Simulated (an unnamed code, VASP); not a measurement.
**ZrC in VASP and in the unnamed code**

```xyz
2
Lattice="3.2698 0.0000 0.0000 -1.6349 2.8317 0.0000 0.0000 0.0000 2.9401" Properties=species:S:1:pos:R:3 pbc="T T T"
Zr    1.6349    0.9439    0.0000
C     0.0000    1.8878    1.4700
```

Alike in both runs: functional PBE; k mesh 18 × 18 × 18; occupations gaussian, width 0.1 eV; no spin polarisation.

The unnamed code relaxed the structure, and its values are those at the end. VASP's run is a single point on that final structure, the one shown.

|  | VASP | unnamed code |
| --- | --- | --- |
| version | VASP 6.6.1 | unnamed code |
| potentials or method | VASP PAW PBE potentials, release 64 (Zr_sv, C) | scalar-relativistic, plane waves, PAW |
| plane-wave cutoff (eV) | 520 | 420 |
| valence electrons in the cell | 16 | 16 |

```csv
,VASP,unnamed code,unnamed code less VASP
gap on the k mesh at the Fermi level (eV),none,none,-
pressure (GPa),0.2,0.0,-0.20
```

A gap of «none» marks a metal or a gap that the smearing closes. The functional is the same, so the differences come from potentials, cutoffs and numerics.

How long it took:

- unnamed code: 224 s of wall time on 1 thread of an Intel Xeon at 2.5 GHz (Skylake/Cascade Lake), started by `dft run input.yaml --threads 1 --pin off --max-ram 2560MiB --backend cpu --events-out ev --progress --plain --runs-dir out`.

Each time is that of a single run on a shared host, so it is rough. The unnamed code's time covers its whole relaxation, of 5 steps. The unnamed code was a development build. These times show the scale of the cost.
